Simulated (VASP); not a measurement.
Input of a VASP 6.6.1 run:

The input INCAR:

```
SYSTEM = PmTe
PREC = Accurate
ENCUT = 600
EDIFF = 1E-6
ISMEAR = 0
SIGMA = 0.05
LREAL = .False.
LASPH = .True.
NELM = 200
ALGO = Normal
ISIF = 2
LWAVE = .False.
LCHARG = .True.
ISPIN = 2
MAGMOM = 0 0
LORBIT = 11
NUPDOWN = 0.0
LMAXMIX = 6
GGA = CA
LELF = .True.
LVHAR = .True.
NBANDS = 22
GGA_COMPAT = .False.
```

File KPOINTS:

```
Automatic mesh
0
Gamma
  5 5 5
  0 0 0
```

File POSCAR:

```
PmTe
1.0
    3.7629149800      0.0000000000      0.0000000000
    0.0000000000      3.7629149800      0.0000000000
    0.0000000000      0.0000000000      3.7629149800
Pm Te
1 1
Direct
    0.0000000000      0.0000000000      0.0000000000
    0.5000000000      0.5000000000      0.5000000000
```

Potentials or basis: VASP PAW PBE potentials, release 64 (Pm, Te).

The run is started by

```console
$ cat potpaw_PBE.64/Pm/POTCAR potpaw_PBE.64/Te/POTCAR > POTCAR
$ mpirun -np 1 vasp_std > vasp.out
```

(1) Predict the pressure.

Answers

(1) -2.3 GPa.

Caveat: the magnetic or orbital state may not be the lowest; the PAW data sets were made with another functional, which shifts forces and pressure a little; the total moment is fixed, so each spin has its own Fermi level.

Timing: the LDA single point behind this (2 atoms in its input) took 48 s of wall time on one MPI rank of Intel Xeon 8481C. The host was shared with other jobs.
